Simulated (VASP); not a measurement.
# Mg64O64F (a cell with a defect) in VASP: a series of runs, part 2 of 3

VASP 6.6.1. The steps go on from the part before.

### Step 3. Single point, PBE

Contents of INCAR:

```
SYSTEM = Mg64O64F
PREC = Accurate ; ENCUT = 520
EDIFF = 1E-6 ; ISMEAR = -1
SIGMA = 0.01 ; LREAL = Auto
LASPH = .TRUE. ; NELM = 120
ALGO = Normal ; ISIF = 2
LWAVE = .FALSE. ; LCHARG = .FALSE.
GGA = PE ; NBANDS = 330
NELECT = 520.0 ; GGA_COMPAT = .FALSE.
ISYM = -1
```

Contents of KPOINTS:

```
explicit points
1
Reciprocal
  0.25000000   0.25000000   0.25000000 1
```

Contents of POSCAR:

```
Mg64O64F
1.0
    0.0000000000      8.5087624600      8.5087624600
    8.5087624600      0.0000000000      8.5087624600
    8.5087624600      8.5087624600      0.0000000000
Mg O F
64 64 1
Direct
    0.0004199300     -0.0000846700     -0.0002100200
    0.0004156400     -0.0000798100      0.2497942100
   -0.0013505400      0.0043715000      0.4985444900
   -0.0013540900      0.0043665500      0.7483585800
    0.0004350100      0.2499741700     -0.0002429000
    0.0004897400      0.2502742800      0.2501011600
[... 121 lines left out ...]
    0.8736410700      0.8756644200      0.8755310400
    0.1875495400      0.6875462800      0.6874078400
```

Potentials or basis: VASP PAW PBE potentials, release 64 (Mg, O, F).

Launch:

```console
$ cat potpaw_PBE.64/Mg/POTCAR potpaw_PBE.64/O/POTCAR potpaw_PBE.64/F/POTCAR > POTCAR
$ mpirun -np 1 vasp_std > vasp.out
```

Wall time 17 min (1 thread of Intel Xeon 6975P-C (Granite Rapids), shared host); peak memory 1.4 GiB.

The run converged. Its results:

* Free energy: -757.4298 eV
* Largest force: 0.025 eV/Å

Forces on the atoms (eV/Å):
```
Mg  -0.001  0.003  0.003
Mg  -0.003  0.002  0.004
Mg  -0.001  0.005 -0.001
Mg  -0.005 -0.001  0.001
Mg  -0.003  0.004  0.001
Mg   0.000  0.003  0.002
Mg  -0.002  0.002 -0.002
Mg  -0.004  0.000  0.004
Mg  -0.001 -0.001  0.003
Mg  -0.002 -0.002  0.003
Mg   0.003  0.003  0.003
Mg   0.000  0.000  0.006
Mg  -0.005  0.001  0.000
Mg  -0.004  0.003  0.001
Mg   0.001  0.008  0.000
Mg  -0.012  0.012  0.010
Mg   0.002 -0.001 -0.001
Mg   0.002  0.002 -0.003
Mg   0.001 -0.001 -0.005
Mg  -0.003 -0.003 -0.002
Mg   0.002 -0.003  0.001
Mg   0.000 -0.004 -0.004
Mg   0.004  0.001 -0.003
Mg   0.001 -0.003  0.002
Mg   0.001 -0.006  0.000
Mg   0.003 -0.004  0.001
Mg   0.008  0.001  0.001
Mg   0.011 -0.011  0.010
Mg  -0.002 -0.003 -0.003
Mg   0.002  0.002 -0.003
Mg   0.012  0.013 -0.011
Mg  -0.012 -0.012 -0.011
Mg   0.001  0.001  0.000
Mg  -0.004 -0.004 -0.001
Mg   0.003  0.003  0.000
Mg   0.000  0.000  0.001
Mg  -0.002 -0.002 -0.003
Mg  -0.001  0.002  0.001
Mg   0.002  0.004 -0.003
Mg   0.002 -0.003  0.002
Mg   0.003 -0.001  0.003
Mg   0.002 -0.003  0.004
Mg   0.005  0.000 -0.001
Mg  -0.001 -0.005  0.001
Mg   0.000  0.001 -0.001
Mg   0.002  0.002 -0.003
Mg  -0.001  0.001 -0.005
Mg  -0.003 -0.003 -0.002
Mg  -0.002 -0.003 -0.003
Mg   0.002 -0.001  0.001
Mg   0.004  0.002 -0.003
Mg  -0.003  0.001  0.003
Mg   0.002  0.002 -0.001
Mg   0.000  0.000  0.002
Mg   0.002  0.003  0.000
Mg  -0.003 -0.004  0.000
Mg   0.004 -0.003  0.001
Mg   0.003  0.000  0.003
Mg   0.002 -0.001 -0.001
Mg   0.001 -0.004  0.003
Mg  -0.003  0.003  0.002
Mg  -0.004  0.000 -0.003
Mg   0.001  0.004 -0.004
Mg  -0.003  0.001  0.002
O    0.002 -0.001 -0.001
O    0.001  0.006 -0.001
O    0.000  0.005  0.001
O    0.000  0.000  0.002
O    0.001  0.000  0.006
O   -0.005  0.002  0.001
O    0.002 -0.002  0.001
O   -0.004  0.002 -0.011
O    0.001  0.001  0.004
O    0.000  0.000 -0.003
O    0.004  0.004  0.002
O   -0.011 -0.011  0.016
O   -0.001  0.002 -0.001
O   -0.004 -0.012  0.002
O   -0.012  0.018 -0.011
O    0.008 -0.002 -0.003
O    0.004  0.001  0.001
O    0.001 -0.005  0.002
O    0.003 -0.001 -0.001
O    0.000 -0.004 -0.001
O    0.000  0.002 -0.004
O    0.002  0.000 -0.002
O   -0.011  0.002 -0.004
O    0.000  0.008  0.002
O    0.002 -0.001 -0.002
O   -0.012 -0.004  0.001
O    0.018 -0.012 -0.011
O   -0.002  0.008 -0.002
O   -0.001 -0.001 -0.003
O    0.001  0.000  0.008
O   -0.002 -0.002  0.009
O    0.001  0.001  0.001
O    0.001  0.002  0.003
O   -0.001 -0.001  0.006
O   -0.001 -0.002  0.002
O    0.000  0.000  0.004
O    0.000  0.005  0.000
O   -0.006  0.000  0.001
O    0.006 -0.002  0.000
O   -0.005  0.002  0.000
O   -0.001  0.002 -0.001
O    0.006  0.000 -0.002
O    0.005  0.001  0.001
O   -0.001 -0.001  0.002
O    0.001  0.004  0.000
O   -0.005  0.001  0.002
O   -0.001  0.003 -0.001
O   -0.004  0.000 -0.001
O    0.005  0.001  0.000
O    0.000 -0.006  0.001
O   -0.001  0.005  0.000
O    0.001 -0.004  0.000
O    0.000  0.000 -0.005
O   -0.004 -0.004 -0.001
O    0.002  0.002 -0.007
O   -0.001  0.000  0.001
O    0.000  0.000  0.005
O    0.002 -0.006  0.001
O   -0.002  0.002  0.001
O    0.003 -0.005 -0.011
O    0.002  0.000 -0.004
O    0.000  0.002 -0.001
O    0.002 -0.011 -0.004
O    0.008  0.000  0.001
F    0.004  0.004  0.007
```

Levels at points of the mesh, in eV from the Fermi level:
| k point | band 256 | band 257 | band 258 | band 259 | band 260 | band 261 | band 262 | band 263 | band 264 | band 265 |
| --- | --- | --- | --- | --- | --- | --- | --- | --- | --- | --- |
| (0.25, 0.25, 0.25) | -0.98 | -0.98 | -0.35 | -0.30 | -0.30 | 3.70 | 5.11 | 5.72 | 5.72 | 5.76 |

Caveat: the cell carries a net charge on a neutralising background, which shifts energy and pressure; the cell is charged against a uniform background, so pressure and absolute levels hang on convention.

### Step 4. Single point, PBE

Contents of INCAR:

```
SYSTEM = Mg64O64F
PREC = Accurate
ENCUT = 520
EDIFF = 1E-6
ISMEAR = -1
SIGMA = 0.01
LREAL = Auto
LASPH = .True.
NELM = 120
ALGO = Normal
ISIF = 2
LWAVE = .False.
LCHARG = .False.
GGA = PE
NELECT = 520.0
NBANDS = 330
GGA_COMPAT = .False.
ISYM = -1
```

KPOINTS is that of step 3.

Contents of POSCAR:

```
Mg64O64F
1.0
    0.0000000000      8.5087624600      8.5087624600
    8.5087624600      0.0000000000      8.5087624600
    8.5087624600      8.5087624600      0.0000000000
Mg O F
64 64 1
Direct
    0.0012327000      0.0001812500     -0.0008693000
    0.0012337500      0.0001786000      0.2493733300
    0.0007859700      0.0005742700      0.4985753500
    0.0007849900      0.0005774200      0.7499830500
    0.0019659500      0.2460952900      0.0009260700
    0.0007812100      0.2493830900      0.2497654900
[... 121 lines left out ...]
    0.8747814100      0.8767456000      0.8744066000
    0.0629056100      0.5629041400      0.8120568400
```

Potentials or basis: VASP PAW PBE potentials, release 64 (Mg, O, F).

Launch:

```console
$ cat potpaw_PBE.64/Mg/POTCAR potpaw_PBE.64/O/POTCAR potpaw_PBE.64/F/POTCAR > POTCAR
$ mpirun -np 1 vasp_std > vasp.out
```

OUTCAR:

```text
SYSTEM = Mg64O64F
   PREC = Accurate
   ENCUT = 520
   EDIFF = 1E-6
   ISMEAR = -1
   LREAL = Auto
   LASPH = .True.
   NELM = 120
   ISIF = 2
   GGA = PE
   NELECT = 520.0
   ISYM = -1

 ion  position               nearest neighbor table
   1  0.001  0.000  0.999-  80 2.08  68 2.08  77 2.12 113 2.13 125 2.13 116 2.14  13 2.97   5 2.97
                            20 2.99   4 3.00   8 3.00  17 3.00  29 3.00   2 3.01  14 3.01  53 3.01
   2  0.001  0.000  0.249-  78 2.08  65 2.08  77 2.12 126 2.13 113 2.13 114 2.14   5 2.97  15 2.97
                            18 2.99   6 3.00   3 3.00  17 3.00  30 3.00  14 3.01   1 3.01  51 3.01
   3  0.001  0.001  0.499-  78 2.12  79 2.13 127 2.13  66 2.13 114 2.13 115 2.14  16 2.97   6 2.99
                            18 3.00   2 3.00  19 3.01  51 3.01  31 3.01  15 3.01   7 3.01  55 3.01
   4  0.001  0.001  0.750-  80 2.12 128 2.13  79 2.13  67 2.13 116 2.13 115 2.14  16 2.97   8 2.99
                            20 3.00   1 3.00  19 3.01  49 3.01  32 3.01  13 3.01   7 3.01  56 3.01
   5  0.002  0.246  0.001-  72 1.96 113 2.11  65 2.14  68 2.14 120 2.16 117 2.16  17 2.97   1 2.97
                             2 2.97  21 3.01  24 3.01   8 3.01   6 3.01  54 3.01  53 3.01  12 3.04
   6  0.001  0.249  0.250-  65 2.12 117 2.13  69 2.13 114 2.13  66 2.13 118 2.14   9 2.97   3 2.99
                             2 3.00  18 3.00  54 3.01  22 3.01   5 3.01  21 3.01  55 3.01   7 3.01
   7  0.000  0.250  0.500-  70 2.12  66 2.12  67 2.12 115 2.13 119 2.13 118 2.13  23 3.01  22 3.01
                            19 3.01  55 3.01  56 3.01  59 3.01   3 3.01   4 3.01  11 3.01  10 3.01
   8  0.001  0.249  0.750-  68 2.12  71 2.13 120 2.13 116 2.13  67 2.13 119 2.14  12 2.97   4 2.99
                             1 3.00  20 3.00  53 3.01  23 3.01  24 3.01   5 3.01  56 3.01   7 3.01
   9  0.998  0.498  0.006- 129 1.90  69 2.10 121 2.10 117 2.10 124 2.38  76 2.38  72 2.38  10 2.97
                            58 2.97   6 2.97  25 3.04  21 3.04  61 3.04  57 3.04  13 3.04   5 3.04
  10  0.001  0.501  0.250-  73 2.12 121 2.13  69 2.13  70 2.13 122 2.13 118 2.14   9 2.97  11 2.99
                            26 3.00  14 3.00  22 3.01  62 3.01  13 3.01  25 3.01  59 3.01   7 3.01
  11  0.001  0.501  0.499-  74 2.12  71 2.13 123 2.13  70 2.13 122 2.13 119 2.14  12 2.97  10 2.99
                            14 3.00  26 3.00  23 3.01  63 3.01  27 3.01  15 3.01   7 3.01  59 3.01
[... 168 lines left out ...]
 127  0.875  0.877  0.624-  16 2.10  51 2.11   3 2.13  52 2.13  15 2.16  64 2.16
 128  0.875  0.877  0.874-  16 2.10  49 2.11   4 2.13  52 2.13  61 2.16  13 2.16
 129  0.063  0.563  0.812-  28 1.90  16 1.90  12 1.90   9 1.90

IMPORTANT INFORMATION: All symmetrisations will be switched off!
NOSYMM: (Re-)initialisation of all symmetry stuff for point group C_1.

----------------------------------------------------------------------------------------

                                     Primitive cell

  volume of cell :    1232.0524

  direct lattice vectors                    reciprocal lattice vectors
     0.000000000  8.508762460  8.508762460    -0.058762952  0.058762952  0.058762952
     8.508762460  0.000000000  8.508762460     0.058762952 -0.058762952  0.058762952
     8.508762460  8.508762460  0.000000000     0.058762952  0.058762952 -0.058762952

  length of vectors
    12.033207270 12.033207270 12.033207270     0.101780418  0.101780418  0.101780418

  position of ions in fractional coordinates (direct lattice)
     0.001232700  0.000181250  0.999130700
     0.001233750  0.000178600  0.249373330
     0.000785970  0.000574270  0.498575350
     0.000784990  0.000577420  0.749983050
     0.001965950  0.246095290  0.000926070
     0.000781210  0.249383090  0.249765490
[... 121 lines left out ...]
     0.874781410  0.876745600  0.874406600
     0.062905610  0.562904140  0.812056840

  ion indices of the primitive-cell ions
   primitive index   ion index
                 1           1
                 2           2
                 3           3
                 4           4
                 5           5
                 6           6
[... 65 lines left out ...]
                72          72
                73          73
   k-points           NKPTS =      1   k-points in BZ     NKDIM =      1   number of bands    NBANDS=    330
   number of dos      NEDOS =    301   number of ions     NIONS =    129
   total plane-waves  NPLWV = 729000
   dimension x,y,z NGX =    90 NGY =   90 NGZ =   90
   dimension x,y,z NGXF=   180 NGYF=  180 NGZF=  180
   ions per type =              64  64   1
   NGX,Y,Z   is equivalent  to a cutoff of  12.43, 12.43, 12.43 a.u.
   NGXF,Y,Z  is equivalent  to a cutoff of  24.87, 24.87, 24.87 a.u.
 SYSTEM =  Mg64O64F
   PREC   = accura    normal or accurate (medium, high low for compatibility)
   ISTART =      0    job   : 0-new  1-cont  2-samecut
   ICHARG =      2    charge: 1-file 2-atom 10-const
   ISPIN  =      1    spin polarized calculation?
   LNONCOLLINEAR =      F non collinear calculations
   LSORBIT =      F    spin-orbit coupling
   LASPH  =      T    aspherical Exc in radial PAW
   ENCUT  =  520.0 eV  38.22 Ry    6.18 a.u.  22.37 22.37 22.37*2*pi/ulx,y,z
   NELM   =    120;   NELMIN=  2; NELMDL= -5     # of ELM steps
   EDIFF  = 0.1E-05   stopping-criterion for ELM
   LREAL  =      T    real-space projection
   EDIFFG = 0.1E-04   stopping-criterion for IOM
   NSW    =      0    number of steps for IOM
   IBRION =     -1    ionic relax: 0-MD 1-quasi-New 2-CG
   NFREE  =      0    steps in history (QN), initial steepest desc. (CG)
   ISIF   =      2    stress and relaxation
   ISYM   =     -1    0-nonsym 1-usesym 2-fastsym
   POTIM  = 0.5000    time-step for ionic-motion
   TEBEG  =    0.0;   TEEND  =   0.0 temperature during run
   PSTRESS=    0.0 pullay stress
   NELECT =     520.0000    total number of electrons
   NUPDOWN=      -1.0000    fix difference up-down
   EMIN   =  10.00;   EMAX   =-10.00  energy-range for DOS
   EFERMI =   0.00;   METHOD = LEGACY
   ISMEAR =    -1;   SIGMA  =   0.01  broadening in eV -4-tet -1-fermi 0-gaus
   EFERMI_NEDOS =   21; number of points for ismear=-14 and -15
   IALGO  =     38    algorithm
   IMIX   =      4    mixing-type and parameters
     AMIX     =   0.40;   BMIX     =  1.00
     AMIX_MAG =   1.60;   BMIX_MAG =  1.00
  volume/ion in A,a.u.               =       9.55        64.45
  Fermi-wavevector in a.u.,A,eV,Ry     =   1.228003  2.320590 20.517479  1.507992
  Thomas-Fermi vector in A             =   2.362945
   LORBIT       =      0    0 simple, 1 ext, 2 COOP (PROOUT), +10 PAW based schemes
   GGA     = PE    functional components
   LHFCALC =     F    Hartree Fock is set to
   AEXX    =    0.0000 exact exchange contribution
   IVDW    =     0    specifies the selected vdW correction
   LEPSILON=     F    determine dielectric tensor
   LRPA    =     F    only Hartree local field effects (RPA)
 non-spin polarized calculation
  energy-cutoff  :      520.00
  volume of cell :     1232.05
 maximum number of plane-waves:     33196
 NGX is ok and might be reduce to    90

 number of electron     519.9999818 magnetization

 Free energy of the ion-electron system (eV)
  ---------------------------------------------------
  ext. energy  EPLUGINS =         0.00000000
  ---------------------------------------------------
  free energy    TOTEN  =      -757.43034561 eV

  energy without entropy =     -757.43034561  energy(sigma->0) =     -757.43034561

 E-fermi :   4.0552     XC(G=0): -10.9757

 val. band max:        3.7482755345   @ k =   0.2500   0.2500   0.2500
 cond. band min:       7.7458306807   @ k =   0.2500   0.2500   0.2500
 fundamental gap:      3.9975551462
 Fermi energy:         4.0551883532

 k-point     1 :       0.2500    0.2500    0.2500
  band No.  band energies     occupation
      1     -19.6408      2.00000
      2     -14.1063      2.00000
      3     -13.8126      2.00000
      4     -13.6582      2.00000
      5     -13.6581      2.00000
      6     -13.6473      2.00000
[... 264 lines left out ...]
    271      10.3269      0.00000
    272      10.3687      0.00000
 [bands above 272 left out]

------------------------ aborting loop because EDIFF is reached ----------------------------------------

  FORCE on cell =-STRESS in cart. coord.  units (eV):
  Direction    XX          YY          ZZ          XY          YZ          ZX
  --------------------------------------------------------------------------------------
  -------------------------------------------------------------------------------------
  Total       19.6360082     19.6226350     19.6128692     -0.6088437     -0.6168834     -0.6159675
  in kB       25.5349254     25.5175347     25.5048351     -0.7917485     -0.8022033     -0.8010123
  external PRESSURE =      25.5190984 kB  Pullay stress =       0.0000000 kB

 VOLUME and BASIS-vectors are now :
 -----------------------------------------------------------------------------
  energy-cutoff  :      520.00
  volume of cell :     1232.05
      direct lattice vectors                 reciprocal lattice vectors
     0.000000000  8.508762460  8.508762460    -0.058762952  0.058762952  0.058762952
     8.508762460  0.000000000  8.508762460     0.058762952 -0.058762952  0.058762952
     8.508762460  8.508762460  0.000000000     0.058762952  0.058762952 -0.058762952

 POSITION                                       TOTAL-FORCE (eV/Angst)
 -----------------------------------------------------------------------------------
      8.50291      8.51185      0.01203        -0.004791      0.000679      0.006468
      2.12338      2.13236      0.01202         0.000132      0.003245      0.004030
      4.24715      4.24895      0.01157        -0.003316      0.001382     -0.000166
      6.38634      6.38811      0.01159        -0.000353      0.002792     -0.000897
      2.10185      0.02461      2.11069        -0.001218     -0.000025      0.003481
      4.24714      2.13184      2.12859        -0.002135     -0.001538      0.001305
[... 121 lines left out ...]
     14.90014     14.88343     14.90333         0.015686     -0.003504      0.001834
     11.69922      7.44485      5.32487        -0.007068     -0.006917     -0.006215
 -----------------------------------------------------------------------------------
    total drift:                               -0.002335     -0.002809      0.005667

  FREE ENERGIE OF THE ION-ELECTRON SYSTEM (eV)
  ---------------------------------------------------
  free  energy   TOTEN  =      -757.4303456085 eV

  energy  without entropy=     -757.4303456085  energy(sigma->0) =     -757.43034561
```

Wall time 19 min (1 thread of Intel Xeon 6975P-C (Granite Rapids), shared host); peak memory 1.4 GiB.

Results:

| Quantity | Value |
| --- | --- |
| Free energy | -757.4303 eV |
| Largest force | 0.026 eV/Å |

Forces on the atoms (eV/Å):
```
Mg  -0.005  0.001  0.006
Mg   0.000  0.003  0.004
Mg  -0.003  0.001  0.000
Mg   0.000  0.003 -0.001
Mg  -0.001  0.000  0.003
Mg  -0.002 -0.002  0.001
Mg   0.000  0.000  0.000
Mg   0.001  0.002  0.000
Mg  -0.014 -0.014  0.015
Mg  -0.001 -0.001  0.002
Mg   0.001  0.001  0.004
Mg   0.013  0.013  0.013
Mg  -0.005  0.000 -0.001
Mg  -0.005  0.004  0.000
Mg   0.000  0.003  0.000
Mg  -0.015  0.016 -0.014
Mg   0.002 -0.002  0.002
Mg   0.000 -0.004 -0.004
Mg   0.004 -0.003 -0.004
Mg   0.004  0.000 -0.005
Mg   0.000 -0.003  0.000
Mg   0.003 -0.003 -0.003
Mg   0.003 -0.004 -0.004
Mg   0.003  0.001  0.000
Mg  -0.001 -0.005 -0.001
Mg   0.004 -0.004  0.000
Mg   0.003  0.000  0.000
Mg   0.016 -0.015 -0.015
Mg  -0.003 -0.003 -0.003
Mg   0.002  0.002 -0.001
Mg   0.001  0.001 -0.002
Mg   0.000  0.000 -0.005
Mg  -0.005 -0.005  0.000
Mg   0.000  0.000  0.000
Mg  -0.001 -0.001  0.002
Mg   0.004  0.004 -0.001
Mg  -0.003 -0.003  0.002
Mg  -0.001  0.000 -0.002
Mg   0.003  0.004  0.002
Mg   0.002 -0.002 -0.003
Mg   0.001 -0.005  0.006
Mg   0.003  0.000  0.004
Mg   0.002 -0.003  0.000
Mg   0.003  0.000 -0.001
Mg  -0.002  0.002  0.002
Mg  -0.004  0.000 -0.004
Mg  -0.003  0.004 -0.004
Mg   0.000  0.004 -0.005
Mg  -0.003 -0.003  0.002
Mg   0.000 -0.001 -0.002
Mg   0.004  0.003  0.002
Mg  -0.002  0.002 -0.003
Mg  -0.003 -0.003  0.003
Mg   0.003  0.003  0.003
Mg   0.000  0.000  0.000
Mg   0.000  0.000 -0.001
Mg   0.000 -0.001  0.003
Mg  -0.002 -0.002  0.001
Mg   0.000  0.000  0.000
Mg   0.002  0.001  0.000
Mg  -0.003  0.000  0.000
Mg  -0.004  0.003 -0.003
Mg  -0.003  0.003 -0.004
Mg   0.001  0.003  0.000
O   -0.005 -0.002 -0.001
O    0.000  0.001  0.005
O   -0.002 -0.001  0.004
O   -0.004  0.001 -0.002
O    0.001  0.016 -0.003
O   -0.005  0.002  0.002
O   -0.010  0.005  0.000
O    0.011 -0.017  0.012
O   -0.002 -0.002  0.007
O   -0.002 -0.002 -0.001
O    0.010  0.010 -0.016
O   -0.001 -0.002  0.000
O    0.002  0.001 -0.001
O   -0.001  0.000 -0.003
O    0.000  0.000  0.011
O   -0.002  0.002  0.003
O    0.005  0.001 -0.001
O    0.000 -0.003  0.001
O    0.004  0.001  0.000
O   -0.002  0.000 -0.001
O    0.001  0.002 -0.003
O    0.000  0.000  0.000
O   -0.008 -0.001  0.000
O   -0.004  0.015  0.002
O    0.001  0.002 -0.001
O    0.000 -0.001 -0.003
O    0.000  0.000  0.012
O    0.002 -0.002  0.003
O    0.003  0.003  0.001
O    0.000  0.000  0.003
O    0.001  0.001  0.002
O   -0.002 -0.002 -0.001
O    0.000  0.001 -0.001
O   -0.002 -0.002  0.003
O   -0.003 -0.003  0.000
O    0.002  0.002  0.002
O    0.002  0.005 -0.001
O   -0.006 -0.001 -0.001
O    0.000  0.005  0.001
O   -0.002  0.002  0.000
O   -0.002 -0.005 -0.001
O    0.001  0.000  0.005
O    0.000 -0.002  0.004
O    0.001 -0.004 -0.001
O    0.001  0.005 -0.001
O   -0.003  0.000  0.001
O    0.001  0.003  0.001
O   -0.001 -0.002 -0.001
O    0.005  0.002 -0.001
O   -0.001 -0.005 -0.001
O    0.005 -0.001  0.001
O    0.001 -0.002  0.000
O    0.000  0.000 -0.014
O    0.001  0.001 -0.002
O    0.000  0.000 -0.002
O   -0.002 -0.002 -0.013
O    0.017  0.001 -0.003
O    0.002 -0.005  0.002
O    0.005 -0.010  0.000
O   -0.017  0.011  0.012
O    0.002  0.001 -0.003
O    0.000  0.000  0.000
O   -0.001 -0.008  0.000
O    0.016 -0.004  0.002
F   -0.007 -0.007 -0.006
```

Levels at points of the mesh, in eV from the Fermi level:
```csv
k point,band 257,band 258,band 259,band 260,band 261,band 262,band 263,band 264
"(0.25, 0.25, 0.25)",-0.99,-0.36,-0.31,-0.31,3.69,5.10,5.71,5.71
```

Caveat: the cell carries a net charge on a neutralising background, which shifts energy and pressure; the cell is charged against a uniform background, so pressure and absolute levels hang on convention.

(Part 2 of 3 ends here.)
